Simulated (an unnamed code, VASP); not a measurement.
TaN in VASP and in the unnamed code

POSCAR

```
TaN
1.0
    2.9379988584      0.0000000000      0.0000000000
   -1.4689994292      2.5443816477      0.0000000000
    0.0000000000      0.0000000000      2.8830000000
Ta N
1 1
Direct
    0.3221025679      0.6442051359      0.4831538519
    0.0000000000      0.0000000000      0.0000000000
```

Contents of INCAR.step1:

```
ALGO = Normal
EDIFF = 1E-4
ENCUT = 520
GGA = PE
ISMEAR = 0
LASPH = True
LCHARG = False
LREAL = False
LWAVE = True
NBANDS = 15
NELM = 60
PREC = Accurate
SIGMA = 0.15
```

File INCAR.step2:

```
ALGO = Normal
EDIFF = 1E-6
ENCUT = 520
ISIF = 2
ISMEAR = 0
ISTART = 1
LASPH = True
LCHARG = False
LMIXTAU = True
LREAL = False
LWAVE = False
METAGGA = R2SCAN
NBANDS = 15
NELM = 60
PREC = Accurate
SIGMA = 0.15
```

KPOINTS

```
k-points
0
Gamma
  18 18 16
```

Input for the unnamed code:

```yaml
crystal:
  lattice:
    - [2.9379988584, 0.0, 0.0]
    - [-1.4689994292, 2.5443816477, 0.0]
    - [0.0, 0.0, 2.883]
  atoms:
    - { symbol: Ta, position: [0.3221025679, 0.6442051359, 0.4831538519] }
    - { symbol: "N", position: [0.0, 0.0, 0.0] }
basis:
  ecutwfc: 500
kpoints:
  mp_grid: { grid: [18, 18, 16] }
hamiltonian:
  xc: r2scan
scf:
  occupations: { method: gaussian, width: 0.15 }
output:
  forces: true
  stress: true
  eigenvalues: true
  write_density: true
  write_potential: true
  elf: true
  volumetric_format: npy
```

Change from the starting cell: all Ta atoms moved +0.075 Å, as atom 1 towards its neighbour atom 2 (N) at 2.226 Å.

Alike in both runs: task single point; functional r2SCAN; k mesh 18 × 18 × 16; occupations gaussian, width 0.15 eV; no spin polarisation.

|  | VASP | unnamed code |
| --- | --- | --- |
| version | VASP 6.6.1 | unnamed code |
| potentials or method | VASP PAW PBE potentials, release 64 (Ta_pv, N) | scalar-relativistic, plane waves, PAW |
| plane-wave cutoff (eV) | 520 | 500 |
| valence electrons in the cell | 16 | 18 |

The unnamed code gave:

```
gap on the k mesh at the Fermi level (eV)                     : none
pressure (GPa)                                                : 0.7
traceless stress, the component that is largest in VASP (GPa) : -1.29
rms of the force components (eV/Å)                            : 0.613
```

**Question.** Which values does VASP return?

**Answer.** gap on the k mesh at the Fermi level (eV): none; pressure (GPa): 2.4; traceless stress, the component that is largest in VASP (GPa): -1.43; rms of the force components (eV/Å): 0.615.

VASP's potentials were made for PBE, not for r2SCAN. Atom by atom the forces differ by 0.003 eV/Å (rms over components). A gap of «none» marks a metal or a gap that the smearing closes. VASP's potentials hold 16 valence electrons a cell and the unnamed code's 18, so a difference there can come from the potentials and not from the codes.

Spin-orbit coupling is off throughout.

Time and hardware:

- unnamed code: 117 s of wall time on 1 thread of an Arm Neoverse V1, started by `dft run input.yaml --threads 1 --pin off --max-ram 2560MiB --backend cpu --events-out ev --progress --plain --runs-dir out`.

Each run was timed once on a shared host, so it is rough. A run may also have computed things that aren't shown. The unnamed code was a development build. These times show the scale of the cost.
